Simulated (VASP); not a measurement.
# In2SiS (P-6m2) in VASP: a series of runs, part 2 of 2

VASP 6.6.1. The steps go on from the part before.

### 3 Single point, PBE

This run uses another cell than the first one, of 28.62 Å³/atom.

The input, INCAR:

```
PREC = Accurate
ENCUT = 500
EDIFF = 1E-6
ISMEAR = 0
SIGMA = 0.15
LREAL = False
LASPH = True
NELM = 120
ALGO = Normal
ISIF = 2
LWAVE = False
LCHARG = False
GGA = PE
NBANDS = 26
GGA_COMPAT = False
```

The input, KPOINTS:

```
regular mesh
0
Gamma
  4 4 2
```

The input, POSCAR:

```
In2SiS
1.0
    4.7941579481      0.0000000000      0.0000000000
   -2.3970789741      4.1518625728      0.0000000000
    0.0000000000      0.0000000000      5.7511949733
In Si S
2 1 1
Direct
    0.0000000000      0.0000000000      0.5000000000
    0.3333333333      0.6666666667      0.5000000000
    0.3333333333      0.6666666667      0.0000000000
    0.0000000000      0.0000000000      0.0000000000
```

Potentials or basis: VASP PAW PBE potentials, release 64 (In_d, Si, S).

On the command line:

```
$ cat potpaw_PBE.64/In_d/POTCAR potpaw_PBE.64/Si/POTCAR potpaw_PBE.64/S/POTCAR > POTCAR
$ mpirun -np 1 vasp_std > vasp.out
```

OUTCAR:

```text
PREC = Accurate
   ENCUT = 500
   EDIFF = 1E-6
   ISMEAR = 0
   LREAL = False
   LASPH = True
   NELM = 120
   ISIF = 2
   GGA = PE

 ion  position               nearest neighbor table
   1  0.000  0.000  0.500-   2 2.77   2 2.77   2 2.77   4 2.88   4 2.88
   2  0.333  0.667  0.500-   1 2.77   1 2.77   1 2.77   3 2.88   3 2.88
   3  0.333  0.667  0.000-   4 2.77   4 2.77   4 2.77   2 2.88   2 2.88
   4  0.000  0.000  0.000-   3 2.77   3 2.77   3 2.77   1 2.88   1 2.88

  LATTYP: Found a hexagonal cell.
 ALAT       =     4.7941579481
 C/A-ratio  =     1.1996256768

  Lattice vectors:

 A1 = (   4.7941579481,   0.0000000000,   0.0000000000)
 A2 = (  -2.3970789741,   4.1518625728,   0.0000000000)
 A3 = (   0.0000000000,   0.0000000000,   5.7511949733)

Analysis of symmetry for initial positions (statically):
=====================================================================
 Subroutine PRICEL returns:
 Original cell was already a primitive cell.

 Routine SETGRP: Setting up the symmetry group for a
 hexagonal supercell.

 Subroutine GETGRP returns: Found 12 space group operations
 (whereof 12 operations were pure point group operations)
 out of a pool of 24 trial point group operations.

The static configuration has the point symmetry D_3h.

Analysis of symmetry for dynamics (positions and initial velocities):
=====================================================================
 Subroutine PRICEL returns:
 Original cell was already a primitive cell.

 Routine SETGRP: Setting up the symmetry group for a
 hexagonal supercell.

 Subroutine GETGRP returns: Found 12 space group operations
 (whereof 12 operations were pure point group operations)
 out of a pool of 24 trial point group operations.

The dynamic configuration has the point symmetry D_3h.

 Subroutine INISYM returns: Found 12 space group operations
 (whereof 12 operations are pure point group operations),
 and found     1 'primitive' translations

----------------------------------------------------------------------------------------

                                     Primitive cell

  volume of cell :     114.4757

  direct lattice vectors                    reciprocal lattice vectors
     4.794157948  0.000000000  0.000000000     0.208587204  0.120427878  0.000000000
    -2.397078974  4.151862573  0.000000000     0.000000000  0.240855756  0.000000000
     0.000000000  0.000000000  5.751194973     0.000000000  0.000000000  0.173876908

  length of vectors
     4.794157948  4.794157948  5.751194973     0.240855756  0.240855756  0.173876908

  position of ions in fractional coordinates (direct lattice)
     0.000000000  0.000000000  0.500000000
     0.333333333  0.666666667  0.500000000
     0.333333333  0.666666667  0.000000000
     0.000000000  0.000000000  0.000000000

  ion indices of the primitive-cell ions
   primitive index   ion index
                 1           1
                 2           2
                 3           3
                 4           4

----------------------------------------------------------------------------------------

 KPOINTS: regular mesh

Automatic generation of k-mesh.
 Grid dimensions read from file:
 generate k-points for:    4    4    2

 Generating k-lattice:

  Cartesian coordinates                     Fractional coordinates (reciprocal lattice)
     0.052146801  0.030106970  0.000000000     0.250000000  0.000000000  0.000000000
     0.000000000  0.060213939  0.000000000     0.000000000  0.250000000  0.000000000
     0.000000000  0.000000000  0.086938454     0.000000000  0.000000000  0.500000000

  Length of vectors
     0.060213939  0.060213939  0.086938454

  Shift w.r.t. Gamma in fractional coordinates (k-lattice)
     0.000000000  0.000000000  0.000000000

 Subroutine IBZKPT returns following result:
 ===========================================

 Found      8 irreducible k-points:

 Following reciprocal coordinates:
            Coordinates               Weight
  0.000000  0.000000  0.000000      1.000000
  0.250000 -0.000000  0.000000      6.000000
  0.500000 -0.000000  0.000000      3.000000
  0.250000  0.250000  0.000000      6.000000
  0.000000  0.000000  0.500000      1.000000
  0.250000 -0.000000  0.500000      6.000000
  0.500000 -0.000000  0.500000      3.000000
  0.250000  0.250000  0.500000      6.000000
   k-points           NKPTS =      8   k-points in BZ     NKDIM =      8   number of bands    NBANDS=     26
   number of dos      NEDOS =    301   number of ions     NIONS =      4
   total plane-waves  NPLWV =  54432
   dimension x,y,z NGX =    36 NGY =   36 NGZ =   42
   dimension x,y,z NGXF=    72 NGYF=   72 NGZF=   84
   ions per type =               2   1   1
   NGX,Y,Z   is equivalent  to a cutoff of  12.48, 12.48, 12.14 a.u.
   NGXF,Y,Z  is equivalent  to a cutoff of  24.97, 24.97, 24.28 a.u.
 SYSTEM =  unknown system
   PREC   = accura    normal or accurate (medium, high low for compatibility)
   ISTART =      0    job   : 0-new  1-cont  2-samecut
   ICHARG =      2    charge: 1-file 2-atom 10-const
   ISPIN  =      1    spin polarized calculation?
   LNONCOLLINEAR =      F non collinear calculations
   LSORBIT =      F    spin-orbit coupling
   LASPH  =      T    aspherical Exc in radial PAW
   ENCUT  =  500.0 eV  36.75 Ry    6.06 a.u.   8.74  8.74 10.49*2*pi/ulx,y,z
   NELM   =    120;   NELMIN=  2; NELMDL= -5     # of ELM steps
   EDIFF  = 0.1E-05   stopping-criterion for ELM
   LREAL  =      F    real-space projection
   EDIFFG = 0.1E-04   stopping-criterion for IOM
   NSW    =      0    number of steps for IOM
   IBRION =     -1    ionic relax: 0-MD 1-quasi-New 2-CG
   NFREE  =      0    steps in history (QN), initial steepest desc. (CG)
   ISIF   =      2    stress and relaxation
   ISYM   =      2    0-nonsym 1-usesym 2-fastsym
   POTIM  = 0.5000    time-step for ionic-motion
   TEBEG  =    0.0;   TEEND  =   0.0 temperature during run
   PSTRESS=    0.0 pullay stress
   NELECT =      36.0000    total number of electrons
   NUPDOWN=      -1.0000    fix difference up-down
   EMIN   =  10.00;   EMAX   =-10.00  energy-range for DOS
   EFERMI =   0.00;   METHOD = LEGACY
   ISMEAR =     0;   SIGMA  =   0.15  broadening in eV -4-tet -1-fermi 0-gaus
   EFERMI_NEDOS =   21; number of points for ismear=-14 and -15
   IALGO  =     38    algorithm
   IMIX   =      4    mixing-type and parameters
     AMIX     =   0.40;   BMIX     =  1.00
     AMIX_MAG =   1.60;   BMIX_MAG =  1.00
  volume/ion in A,a.u.               =      28.62       193.13
  Fermi-wavevector in a.u.,A,eV,Ry     =   1.113280  2.103795 16.862966  1.239393
  Thomas-Fermi vector in A             =   2.249863
   LORBIT       =      0    0 simple, 1 ext, 2 COOP (PROOUT), +10 PAW based schemes
   GGA     = PE    functional components
   LHFCALC =     F    Hartree Fock is set to
   AEXX    =    0.0000 exact exchange contribution
   IVDW    =     0    specifies the selected vdW correction
   LEPSILON=     F    determine dielectric tensor
   LRPA    =     F    only Hartree local field effects (RPA)
 non-spin polarized calculation
 Gauss-broadening in eV      SIGMA  =   0.15
  energy-cutoff  :      500.00
  volume of cell :      114.48
 maximum number of plane-waves:      2913
 NGX is ok and might be reduce to    36
   NGX = 17   NGY = 17   NGZ = 21

 number of electron      35.9999979 magnetization

 Free energy of the ion-electron system (eV)
  ---------------------------------------------------
  ext. energy  EPLUGINS =         0.00000000
  ---------------------------------------------------
  free energy    TOTEN  =       -13.43823169 eV

  energy without entropy =      -13.41856955  energy(sigma->0) =      -13.42840062

 E-fermi :   4.4211     XC(G=0):  -8.7544

 val. band max:        4.1001646544   @ k =   0.2500   0.2500   0.5000
 cond. band min:       4.4377025594   @ k =   0.2500  -0.0000   0.5000
 fundamental gap:      0.3375379049
 Fermi energy:         4.4210679322

 k-point     1 :       0.0000    0.0000    0.0000
  band No.  band energies     occupation
      1     -10.3507      2.00000
      2     -10.2092      2.00000
      3     -10.2092      2.00000
      4     -10.1224      2.00000
      5     -10.1224      2.00000
      6      -9.8996      2.00000
[... 221 lines left out ...]
     25       9.7611      0.00000
     26      10.3124      0.00000

------------------------ aborting loop because EDIFF is reached ----------------------------------------

  FORCE on cell =-STRESS in cart. coord.  units (eV):
  Direction    XX          YY          ZZ          XY          YZ          ZX
  --------------------------------------------------------------------------------------
  -------------------------------------------------------------------------------------
  Total        0.0872579      0.0872579     -0.0697965     -0.0000000      0.0000000      0.0000000
  in kB        1.2212425      1.2212425     -0.9768565     -0.0000000      0.0000000      0.0000000
  external PRESSURE =       0.4885429 kB  Pullay stress =       0.0000000 kB

 VOLUME and BASIS-vectors are now :
 -----------------------------------------------------------------------------
  energy-cutoff  :      500.00
  volume of cell :      114.48
      direct lattice vectors                 reciprocal lattice vectors
     4.794157948  0.000000000  0.000000000     0.208587204  0.120427878  0.000000000
    -2.397078974  4.151862573  0.000000000     0.000000000  0.240855756  0.000000000
     0.000000000  0.000000000  5.751194973     0.000000000  0.000000000  0.173876908

 POSITION                                       TOTAL-FORCE (eV/Angst)
 -----------------------------------------------------------------------------------
      0.00000      0.00000      2.87560        -0.000000      0.000000      0.000000
     -0.00000      2.76791      2.87560         0.000000      0.000000      0.000000
     -0.00000      2.76791      0.00000         0.000000      0.000000      0.000000
      0.00000      0.00000      0.00000         0.000000      0.000000      0.000000
 -----------------------------------------------------------------------------------
    total drift:                                0.000000     -0.000000     -0.000000

  FREE ENERGIE OF THE ION-ELECTRON SYSTEM (eV)
  ---------------------------------------------------
  free  energy   TOTEN  =       -13.4382316889 eV

  energy  without entropy=      -13.4185695538  energy(sigma->0) =      -13.42840062
```

OSZICAR:

```text
N       E                     dE             d eps       ncg     rms          rms(c)
DAV:   1     0.289214035220E+03    0.28921E+03   -0.16077E+04   416   0.147E+03
DAV:   2     0.184235974470E+02   -0.27079E+03   -0.26316E+03   418   0.371E+02
DAV:   3    -0.121660261286E+02   -0.30590E+02   -0.29265E+02   528   0.131E+02
DAV:   4    -0.137883986575E+02   -0.16224E+01   -0.16156E+01   488   0.299E+01
DAV:   5    -0.138493263291E+02   -0.60928E-01   -0.60895E-01   648   0.585E+00    0.709E+00
DAV:   6    -0.134393072935E+02    0.41002E+00   -0.84574E-01   576   0.871E+00    0.441E+00
DAV:   7    -0.134373429032E+02    0.19644E-02   -0.23384E-01   510   0.319E+00    0.179E+00
DAV:   8    -0.134364353986E+02    0.90750E-03   -0.26299E-02   542   0.113E+00    0.473E-01
DAV:   9    -0.134373730673E+02   -0.93767E-03   -0.60180E-03   510   0.480E-01    0.183E-01
DAV:  10    -0.134379189932E+02   -0.54593E-03   -0.99080E-04   448   0.232E-01    0.661E-02
DAV:  11    -0.134381837956E+02   -0.26480E-03   -0.36462E-04   450   0.102E-01    0.319E-02
DAV:  12    -0.134382240292E+02   -0.40234E-04   -0.48222E-05   518   0.464E-02    0.137E-02
DAV:  13    -0.134382314190E+02   -0.73898E-05   -0.10962E-05   422   0.298E-02    0.426E-03
DAV:  14    -0.134382316889E+02   -0.26990E-06   -0.67302E-07   332   0.104E-02
   1 F= -.13438232E+02 E0= -.13428401E+02  d E =-.196621E-01
```

stdout:

```text
POSCAR found type information on POSCAR InSiS
 POSCAR found :  3 types and       4 ions
 scaLAPACK will be used
 LDA part: xc-table for (Slater+PW92), standard interpolation
 POSCAR, INCAR and KPOINTS ok, starting setup
 FFT: planning ... GRIDC
 FFT: planning ... GRID_SOFT
 FFT: planning ... GRID
 WAVECAR not read
 entering main loop
```

Run time: 22 s. Hardware: 1 thread of Intel Xeon 8259CL, shared host; peak memory 0.23 GiB.

What came out:

* Free energy: -13.4382 eV
* Pressure: 0.0 GPa
* Band gap on the k mesh: zero (bands 18 and 19 overlap by 1.46 eV)

Stress tensor (GPa, compression positive):
```
 0.12  0.00  0.00
 0.00  0.12  0.00
 0.00  0.00 -0.10
```

Caveat: the k points lie up to 0.55 Å⁻¹ apart, too coarse for converged energies and pressures of a metal; spin-orbit coupling is left out, which moves the levels of the heavy elements.

The gap in the log of VASP goes by the Fermi energy; the results here count the filled bands.